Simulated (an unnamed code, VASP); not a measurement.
**Two plane-wave programs on Sb**

POSCAR

```
Sb
1.0
    2.1107702111      1.2186537496      3.9141654171
   -2.1107702111      1.2186537496      3.9141654171
    0.0000000000     -2.4373074991      3.9141654171
Sb
2
Direct
    0.2275400000      0.2275400000      0.2275400000
    0.7724600000      0.7724600000      0.7724600000
```

Contents of INCAR.step1:

```
PREC = Accurate
ENCUT = 550
ISMEAR = 0
SIGMA = 0.05
LREAL = F
LASPH = T
NELM = 120
NBANDS = 12
GGA = PE
ALGO = Normal
EDIFF = 1E-5
LWAVE = T
LCHARG = F
GGA_COMPAT = F
```

The input INCAR.step2:

```
PREC = Accurate
ENCUT = 550
EDIFF = 1E-6
ISMEAR = 0
SIGMA = 0.05
LREAL = F
LASPH = T
NELM = 120
ALGO = Normal
ISIF = 2
LWAVE = F
LCHARG = F
METAGGA = R2SCAN
LMIXTAU = T
NBANDS = 12
ISTART = 1
GGA_COMPAT = F
```

KPOINTS

```
Automatic mesh
0
Gamma
  10 10 10
```

Input for the unnamed code:

```yaml
crystal:
  lattice:
    - [2.1107702111, 1.2186537496, 3.9141654171]
    - [-2.1107702111, 1.2186537496, 3.9141654171]
    - [0.0, -2.4373074991, 3.9141654171]
  atoms:
    - { symbol: Sb, position: [0.22754, 0.22754, 0.22754] }
    - { symbol: Sb, position: [0.77246, 0.77246, 0.77246] }
basis:
  ecutwfc: 500
  ecutrho_ratio: 4
kpoints:
  mp_grid: { grid: [10, 10, 10] }
hamiltonian:
  xc: r2scan
scf:
  occupations: { method: gaussian, width: 0.05 }
output:
  forces: true
  stress: true
  eigenvalues: true
```

Alike in both runs: task single point; functional r2SCAN; k mesh 10 × 10 × 10; occupations gaussian, width 0.05 eV; no spin polarisation.

|  | VASP | unnamed code |
| --- | --- | --- |
| version | VASP 6.6.1 | unnamed code |
| potentials or method | VASP PAW PBE potentials, release 64 (Sb) | scalar-relativistic, plane waves, PAW |
| plane-wave cutoff (eV) | 550 | 500 |
| valence electrons in the cell | 10 | 30 |

|  | VASP | unnamed code | unnamed code less VASP |
| --- | --- | --- | --- |
| gap on the k mesh at the Fermi level (eV) | none | none | - |
| pressure (GPa) | 5.0 | 4.7 | -0.25 |
| traceless stress, the component that is largest in VASP (GPa) | -1.16 | -1.07 | +0.090 |
| rms of the force components (eV/Å) | 0.522 | 0.468 | -0.0544 |

VASP's potentials were made for PBE, not for r2SCAN. Atom by atom the forces differ by 0.054 eV/Å (rms over components). A gap of «none» marks a metal or a gap that the smearing closes. With one functional, cell and mesh, what is left measures potentials, basis and numerics. VASP's potentials hold 10 valence electrons a cell and the unnamed code's 30, so a difference there can come from the potentials and not from the codes.

Spin-orbit coupling is off throughout.

Run times:

|  | unnamed code | VASP |
| --- | --- | --- |
| wall time | 5 s | not given |
| run on | 4 threads | 1 core |
| processor | Arm Neoverse V1 | virtual AMD Turin |
| launch command | `dft run input.yaml --threads 4 --pin off --max-ram 9216MiB --backend cpu --events-out ev --progress --plain --runs-dir out` | `mpirun -np 1 vasp_std > vasp.out` |

Each run was timed once on a shared host, so it is rough. A time includes anything else that the run computed. The unnamed code was a development build.
